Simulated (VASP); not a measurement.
# PaCl2 (Fm-3m) in VASP: single point with PBE

Aim: the single point of PaCl2 with PBE.

All numbers are computed with VASP 6.6.1; they aren't measurements. Logs are shortened: lines on timing, memory, paths and dates and some standing lists are left out, and cuts for length are marked.

## 1. The cell of the first run

It takes space group Fm-3m (No. 225, cubic). The conventional cell has a = 6.735 Å, b = 6.735 Å, c = 6.735 Å, α = 90.00°, β = 90.00°, γ = 90.00°. Pa (site symmetry m-3m) has 8 Cl at 2.92 Å within 3.8 Å. Cl (site symmetry -43m) has 4 Pa at 2.92 Å and 6 Cl at 3.37 Å within 3.8 Å.

## 2. Single point, PBE, collinear spin

Contents of POSCAR:

```
PaCl2
1.0
    0.0000000000      3.3672707218      3.3672707218
    3.3672707218      0.0000000000      3.3672707218
    3.3672707218      3.3672707218      0.0000000000
Pa Cl
1 2
Direct
    0.0000000000      0.0000000000      0.0000000000
    0.2500000000      0.2500000000      0.2500000000
    0.7500000000      0.7500000000      0.7500000000
```

Contents of INCAR.step1:

```
  PREC = Accurate
  ENCUT = 520
  EDIFF = 1E-6
  ISMEAR = 0
  SIGMA = 0.05
  LREAL = F
  LASPH = T
  NELM = 150
  ALGO = Normal
  ISIF = 2
  LWAVE = F
  LCHARG = T
  ISPIN = 2
  MAGMOM = 2.07 0 0
  LMAXMIX = 6
  GGA = PE
  NBANDS = 24
```

Contents of KPOINTS.step1:

```
Automatic mesh
0
Gamma
  10 10 10
```

Contents of INCAR.step2:

```
  PREC = Accurate
  ENCUT = 520
  EDIFF = 1E-6
  ISMEAR = -5
  SIGMA = 0.05
  LREAL = F
  LASPH = T
  NELM = 150
  ALGO = Normal
  ISIF = 2
  LWAVE = F
  LCHARG = F
  ISPIN = 2
  MAGMOM = 2.07 0 0
  LORBIT = 11
  LMAXMIX = 6
  GGA = PE
  NEDOS = 1001
  ICHARG = 11
```

Contents of KPOINTS.step2:

```
Automatic mesh
0
Gamma
  15 15 15
```

Potentials or basis: VASP PAW PBE potentials, release 64 (Pa, Cl).

Started as:

```bash
cat potpaw_PBE.64/Pa/POTCAR potpaw_PBE.64/Cl/POTCAR > POTCAR
cp INCAR.step1 INCAR
cp KPOINTS.step1 KPOINTS
mpirun -np 1 vasp_std > vasp.out
cp INCAR.step2 INCAR
cp KPOINTS.step2 KPOINTS
mpirun -np 1 vasp_std > vasp.out
```

OUTCAR:

```text
PREC = Accurate
   ENCUT = 520
   EDIFF = 1E-6
   ISMEAR = -5
   LREAL = F
   LASPH = T
   NELM = 150
   ISIF = 2
   ISPIN = 2
   LORBIT = 11
   GGA = PE
   ICHARG = 11

 ion  position               nearest neighbor table
   1  0.000  0.000  0.000-   3 2.92   3 2.92   3 2.92   2 2.92   2 2.92   2 2.92   3 2.92   2 2.92

   2  0.250  0.250  0.250-   1 2.92   1 2.92   1 2.92   1 2.92
   3  0.750  0.750  0.750-   1 2.92   1 2.92   1 2.92   1 2.92

  LATTYP: Found a face centered cubic cell.
 ALAT       =     6.7345414436

  Lattice vectors:

 A1 = (   0.0000000000,   3.3672707218,   3.3672707218)
 A2 = (   3.3672707218,   0.0000000000,   3.3672707218)
 A3 = (   3.3672707218,   3.3672707218,   0.0000000000)

Analysis of symmetry for initial positions (statically):
=====================================================================
 Subroutine PRICEL returns:
 Original cell was already a primitive cell.

 Routine SETGRP: Setting up the symmetry group for a
 face centered cubic supercell.

 Subroutine GETGRP returns: Found 48 space group operations
 (whereof 48 operations were pure point group operations)
 out of a pool of 48 trial point group operations.

The static configuration has the point symmetry O_h .

Analysis of symmetry for dynamics (positions and initial velocities):
=====================================================================
 Subroutine PRICEL returns:
 Original cell was already a primitive cell.

 Routine SETGRP: Setting up the symmetry group for a
 face centered cubic supercell.

 Subroutine GETGRP returns: Found 48 space group operations
 (whereof 48 operations were pure point group operations)
 out of a pool of 48 trial point group operations.

The dynamic configuration has the point symmetry O_h .

Analysis of structural, dynamic, and magnetic symmetry:
=====================================================================
 Subroutine PRICEL returns:
 Original cell was already a primitive cell.

 Routine SETGRP: Setting up the symmetry group for a
 face centered cubic supercell.

 Subroutine GETGRP returns: Found 48 space group operations
 (whereof 48 operations were pure point group operations)
 out of a pool of 48 trial point group operations.

The overall configuration has the point symmetry O_h .

 Subroutine INISYM returns: Found 48 space group operations
 (whereof 48 operations are pure point group operations),
 and found     1 'primitive' translations
[... 122 lines left out ...]
  Thomas-Fermi vector in A             =   2.294253
   LORBIT       =     11    0 simple, 1 ext, 2 COOP (PROOUT), +10 PAW based schemes
   GGA     = PE    functional components
   LHFCALC =     F    Hartree Fock is set to
   AEXX    =    0.0000 exact exchange contribution
   IVDW    =     0    specifies the selected vdW correction
   LEPSILON=     F    determine dielectric tensor
   LRPA    =     F    only Hartree local field effects (RPA)
 spin polarized calculation
 Fermi weights with tetrahedron method with Bloechl corrections
  energy-cutoff  :      520.00
  volume of cell :       76.36
 maximum number of plane-waves:      2085

 number of electron      26.9999995 magnetization       2.9752984

 Free energy of the ion-electron system (eV)
  ---------------------------------------------------
  ext. energy  EPLUGINS =         0.00000000
  ---------------------------------------------------
  free energy    TOTEN  =       -15.99469294 eV

  energy without entropy =      -15.99469294  energy(sigma->0) =      -15.99469294

 E-fermi :   8.4164     XC(G=0):  -9.6749

 val. band max:        8.4174708845   @ k =  -0.4667   0.3333   0.0000
 cond. band min:       8.3954291648   @ k =  -0.0667   0.0667   0.0000
 fundamental gap:     -0.0220417197
 Fermi energy:         8.4164361570

 spin component 1

 k-point     1 :       0.0000    0.0000    0.0000
  band No.  band energies     occupation
      1     -34.6220      1.00000
      2     -11.4091      1.00000
      3     -11.4091      1.00000
      4     -11.4091      1.00000
      5     -10.6523      1.00000
      6      -9.5652      1.00000
[... 493 lines left out ...]
     17       8.7521      0.00000
     18       8.8312      0.00000

 [... further k-points ...]

 spin component 2

 k-point     1 :       0.0000    0.0000    0.0000
  band No.  band energies     occupation
      1     -33.4685      1.00000
      2     -10.5661      1.00000
      3     -10.3994      1.00000
      4     -10.3994      1.00000
      5     -10.3994      1.00000
      6      -9.5342      1.00000
[... 493 lines left out ...]
     17       9.9144      0.00000
     18       9.9483      0.00000

 [... further k-points ...]

------------------------ aborting loop because EDIFF is reached ----------------------------------------

  FORCE on cell =-STRESS in cart. coord.  units (eV):
  Direction    XX          YY          ZZ          XY          YZ          ZX
  --------------------------------------------------------------------------------------
  -------------------------------------------------------------------------------------
  Total       -0.0851378     -0.0851378     -0.0851378     -0.0000000      0.0000000     -0.0000000
  in kB       -1.7863602     -1.7863602     -1.7863602     -0.0000000      0.0000000     -0.0000000
  external PRESSURE =      -1.7863602 kB  Pullay stress =       0.0000000 kB

 VOLUME and BASIS-vectors are now :
 -----------------------------------------------------------------------------
  energy-cutoff  :      520.00
  volume of cell :       76.36
      direct lattice vectors                 reciprocal lattice vectors
     0.000000000  3.367270722  3.367270722    -0.148488209  0.148488209  0.148488209
     3.367270722  0.000000000  3.367270722     0.148488209 -0.148488209  0.148488209
     3.367270722  3.367270722  0.000000000     0.148488209  0.148488209 -0.148488209

 POSITION                                       TOTAL-FORCE (eV/Angst)
 -----------------------------------------------------------------------------------
      0.00000      0.00000      0.00000        -0.000000      0.000000     -0.000000
      1.68364      1.68364      1.68364         0.000000      0.000000      0.000000
      5.05091      5.05091      5.05091        -0.000000     -0.000000     -0.000000
 -----------------------------------------------------------------------------------
    total drift:                                0.000000      0.000000      0.000000

  FREE ENERGIE OF THE ION-ELECTRON SYSTEM (eV)
  ---------------------------------------------------
  free  energy   TOTEN  =       -15.9946929364 eV

  energy  without entropy=      -15.9946929364  energy(sigma->0) =      -15.99469294

 total charge

# of ion       s       p       d       f       tot
--------------------------------------------------
    1        2.082   5.788   0.769   1.898  10.537
    2        1.594   3.541   0.000   0.000   5.134
    3        1.594   3.541   0.000   0.000   5.134
--------------------------------------------------
tot          5.270  12.869   0.769   1.898  20.806

 magnetization (x)

# of ion       s       p       d       f       tot
--------------------------------------------------
    1        0.036   0.024   0.397   1.742   2.199
    2       -0.001  -0.022   0.000   0.000  -0.023
    3       -0.001  -0.022   0.000   0.000  -0.023
--------------------------------------------------
tot          0.034  -0.019   0.397   1.742   2.154
```

OSZICAR.step1:

```text
N       E                     dE             d eps       ncg     rms          rms(c)
DAV:   1     0.247939409502E+03    0.24794E+03   -0.11133E+04  4512   0.106E+03
DAV:   2     0.143262993415E+02   -0.23361E+03   -0.21103E+03  5176   0.253E+02
DAV:   3    -0.158749216601E+02   -0.30201E+02   -0.29278E+02  5816   0.103E+02
DAV:   4    -0.176659852128E+02   -0.17911E+01   -0.17862E+01  7616   0.243E+01
DAV:   5    -0.176975373618E+02   -0.31552E-01   -0.31519E-01  6480   0.262E+00    0.251E+01
DAV:   6    -0.168592654481E+02    0.83827E+00   -0.11552E+01  6024   0.244E+01    0.214E+01
DAV:   7    -0.159674998348E+02    0.89177E+00   -0.43267E+00  6040   0.115E+01    0.780E+00
DAV:   8    -0.160444558849E+02   -0.76956E-01   -0.49646E-01  6696   0.450E+00    0.415E+00
DAV:   9    -0.160025543324E+02    0.41902E-01   -0.53354E-02  7104   0.140E+00    0.129E+00
DAV:  10    -0.160044926476E+02   -0.19383E-02   -0.17913E-02  6936   0.842E-01    0.770E-01
DAV:  11    -0.160022089956E+02    0.22837E-02   -0.96946E-03  6704   0.705E-01    0.290E-01
DAV:  12    -0.160027663260E+02   -0.55733E-03   -0.16065E-03  7088   0.222E-01    0.247E-01
DAV:  13    -0.160024184536E+02    0.34787E-03   -0.11591E-03  6848   0.216E-01    0.102E-01
DAV:  14    -0.160023575448E+02    0.60909E-04   -0.15605E-04  6336   0.793E-02    0.313E-02
DAV:  15    -0.160023613647E+02   -0.38199E-05   -0.19415E-05  7392   0.252E-02    0.192E-02
DAV:  16    -0.160023610136E+02    0.35111E-06   -0.20512E-06  5400   0.884E-03
   1 F= -.16002361E+02 E0= -.15994917E+02  d E =-.148883E-01  mag=     2.9753
```

Wall time 18 min (1 thread of AMD EPYC 7R13, shared host); peak memory 0.42 GiB.

Results:

| Quantity | Value |
| --- | --- |
| Net moment | 2.98 μB per cell |
| Site moments | Pa +2.20; Cl -0.02 μB |
| Valence electrons inside the program's atomic spheres | Pa 10.54; Cl 5.13 |

Levels at points of the mesh, in eV from the Fermi level:
Spin up:
```tsv
k point	band 12	band 13	band 14	band 15	band 16	band 17	band 18
(0.00, 0.00, 0.00)	-5.84	-0.68	-0.68	-0.35	0.18	0.18	0.18
```
Spin down:
| k point | band 10 | band 11 | band 12 | band 13 | band 14 | band 15 |
| --- | --- | --- | --- | --- | --- | --- |
| (0.00, 0.00, 0.00) | -5.71 | -5.71 | -5.71 | 0.33 | 0.33 | 0.55 |

Caveat: spin-orbit coupling is left out, which moves the levels of the heavy elements.
